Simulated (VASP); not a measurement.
A run of VASP 6.6.1:

File INCAR:

```
SYSTEM = Cu
ALGO     = Normal         ! electronic algorithm
DIPOL    = 0.5 0.5 0.500
EDIFF    = 1E-6           ! SCF threshold, eV
ENCUT    = 520            ! plane-wave cutoff, eV
GGA      = PE             ! functional
IDIPOL   = 3            
ISIF     = 2              ! what is computed and relaxed
ISMEAR   = -1             ! smearing method
LASPH    = .TRUE.         ! aspherical terms in the spheres
LCHARG   = .FALSE.        ! write CHGCAR
LDIPOL   = .TRUE.       
LREAL    = .FALSE.        ! projectors in reciprocal space
LWAVE    = .FALSE.        ! write WAVECAR
NBANDS   = 30             ! bands
NELM     = 60             ! most SCF steps
PREC     = Accurate       ! precision mode
SIGMA    = 0.1            ! smearing width, eV
```

File KPOINTS:

```
k-points
0
G
  14 14 1
  0 0 0
```

File POSCAR:

```
Cu
1.0
    2.5665139637      0.0000000000      0.0000000000
    0.0000000000      2.5665139637      0.0000000000
    0.0000000000      0.0000000000     27.3579000000
Cu
4
Direct
    0.2500000000      0.2500000000      0.4020773941
    0.7500000000      0.7500000000      0.4665172859
    0.2500000000      0.2500000000      0.5334825959
    0.7500000000      0.7500000000      0.5979226059
```

Potentials or basis: VASP PAW PBE potentials, release 64 (Cu).

The run is started by

```bash
$ cat potpaw_PBE.64/Cu/POTCAR > POTCAR
$ mpirun -np 1 vasp_std > vasp.out
```

Hardware: 1 thread of Intel(R) Xeon(R) Platinum 8488C (Sapphire Rapids) (shared host).

Task: Estimate the wall time of this run.

Result: It took 4 min on 1 thread of Intel(R) Xeon(R) Platinum 8488C (Sapphire Rapids) (shared host), peak memory 0.34 GiB. Counts: scf iterations 22, k points 36.
